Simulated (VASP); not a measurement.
**Ir: single point with PBE**

The system is Ir.

```
CELL_PARAMETERS angstrom
0.00000 1.93532 1.93532
1.93532 0.00000 1.93532
1.93532 1.93532 0.00000
ATOMIC_POSITIONS crystal
Ir 0.00000 0.00000 0.00000
```

```json
{"Program": "VASP 6.6.1", "Task": "single point", "Functional": "PBE", "Potentials or basis": "VASP PAW PBE potentials, release 64 (Ir)", "Cutoff": "500 eV", "k mesh": "18 × 18 × 18", "Occupations": "gaussian, width 0.1 eV", "Spin": "no spin polarisation"}
```

* Pressure: 0.5 GPa
* Band gap on the k mesh: zero (an odd number of electrons rules out a gap without spin polarisation)

Levels at points of the mesh, in eV from the Fermi level:
| k point | band 1 | band 2 | band 3 | band 4 | band 5 | band 6 | band 7 | band 8 | band 9 |
| --- | --- | --- | --- | --- | --- | --- | --- | --- | --- |
| (0.00, 0.00, 0.00) | -10.89 | -3.77 | -3.77 | -3.77 | -1.19 | -1.19 | 14.34 | 19.78 | 19.78 |
| (0.50, 0.00, 0.00) | -7.87 | -3.87 | -3.87 | -0.73 | 0.82 | 0.82 | 6.99 | 13.88 | 19.55 |
| (0.50, 0.50, 0.00) | -7.66 | -7.11 | 0.79 | 1.38 | 1.38 | 1.67 | 10.15 | 11.56 | 11.56 |

It took 13 s on 1 thread of Intel Xeon 8481C, with other jobs on the host, peak memory 0.15 GiB.

Caveat: spin-orbit coupling is left out, which moves the levels of the heavy elements.
